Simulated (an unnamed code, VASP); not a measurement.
**One calculation of MgH8Cl2O4, two programs**

```xyz
60
Lattice="7.2557 0.0000 0.0000 0.0000 8.4285 0.0000 0.0000 0.0000 11.0412" Properties=species:S:1:pos:R:3 pbc="T T T"
Mg    3.6279    7.3953    2.7603
Mg    0.0000    5.2474    8.2809
Mg    3.6279    1.0332    8.2809
Mg    0.0000    3.1811    2.7603
H     5.1437    8.1552    0.6144
H     5.7398    4.4876    6.1350
H     1.5159    4.4876   10.4268
H     2.1120    8.1552    4.9062
H     2.1120    0.2733   10.4268
H     1.5159    3.9409    4.9062
H     5.7398    3.9409    0.6144
H     5.1437    0.2733    6.1350
H     5.0650    6.6068    0.5994
H     5.8186    6.0359    6.1200
H     1.4371    6.0359   10.4418
H     2.1907    6.6068    4.9212
H     2.1907    1.8217   10.4418
H     1.4371    2.3926    4.9212
H     5.8186    2.3926    0.5994
H     5.0650    1.8217    6.1200
H     4.1455    4.7269    3.3472
H     6.7380    7.9159    8.8678
H     0.5177    7.9159    7.6940
H     3.1102    4.7269    2.1734
H     3.1102    3.7016    7.6940
H     0.5177    0.5126    2.1734
H     6.7380    0.5126    3.3472
H     4.1455    3.7016    8.8678
H     4.1638    1.6374    3.3282
H     6.7197    2.5768    8.8488
H     0.5360    2.5768    7.7130
H     3.0919    1.6374    2.1924
H     3.0919    6.7911    7.7130
H     0.5360    5.8517    2.1924
H     6.7197    5.8517    3.3282
H     4.1638    6.7911    8.8488
Cl    1.6514    7.4042    1.0998
Cl    1.9765    5.2385    6.6204
Cl    5.2792    5.2385    9.9414
Cl    5.6043    7.4042    4.4208
Cl    5.6043    1.0243    9.9414
Cl    5.2792    3.1900    4.4208
Cl    1.9765    3.1900    1.0998
Cl    1.6514    1.0243    6.6204
O     3.6279    5.3260    2.7603
O     0.0000    7.3168    8.2809
O     3.6279    3.1025    8.2809
O     0.0000    1.1117    2.7603
O     4.9806    7.3817    1.1998
O     5.9030    5.2611    6.7204
O     1.3527    5.2611    9.8414
O     2.2751    7.3817    4.3208
O     2.2751    1.0468    9.8414
O     1.3527    3.1674    4.3208
O     5.9030    3.1674    1.1998
O     4.9806    1.0468    6.7204
O     3.6279    1.0372    2.7603
O     0.0000    3.1771    8.2809
O     3.6279    7.3913    8.2809
O     0.0000    5.2514    2.7603
```

Alike in both runs: task electric field gradients; functional PBE; k mesh 3 × 3 × 2; occupations fermi-dirac, width 0.02 eV; no spin polarisation.

```csv
,VASP,unnamed code
version,VASP 6.6.1,unnamed code
potentials or method,"VASP PAW PBE potentials, release 64 (Mg, H, Cl, O)","plane-wave PAW, scalar-relativistic"
plane-wave cutoff (eV),520,420
valence electrons in the cell,192,224
```

|  | VASP | unnamed code | unnamed code less VASP |
| --- | --- | --- | --- |
| gap on the k mesh at the Fermi level (eV) | 5.33 | 5.34 | +0.006 |
| pressure (GPa) | 0.5 | 0.6 | +0.13 |
| traceless stress, the component that is largest in VASP (GPa) | 0.27 | 0.35 | +0.087 |
| rms of the force components (eV/Å) | 0.046 | 0.001 | -0.0443 |
| size of Vzz on the site where it differs most (V/Å²) | 150.5 | 156.8 | +6.30 |

Atom by atom the forces differ by 0.046 eV/Å (rms over components). With one functional, cell and mesh, what is left measures potentials, basis and numerics. VASP's potentials hold 192 valence electrons a cell and the unnamed code's 224, so a difference there can come from the potentials and not from the codes.

Run times:

- unnamed code: 205 s of wall time on 1 thread of an Arm Neoverse N1, started by `dft run input.yaml --threads 1 --pin off --max-ram 3072MiB --backend cpu --events-out ev --progress --plain --runs-dir out`.

Each time is that of a single run on a host shared with other jobs, which can slow it. A run may also have computed things that aren't shown. The unnamed code was a development build. These times show the scale of the cost.
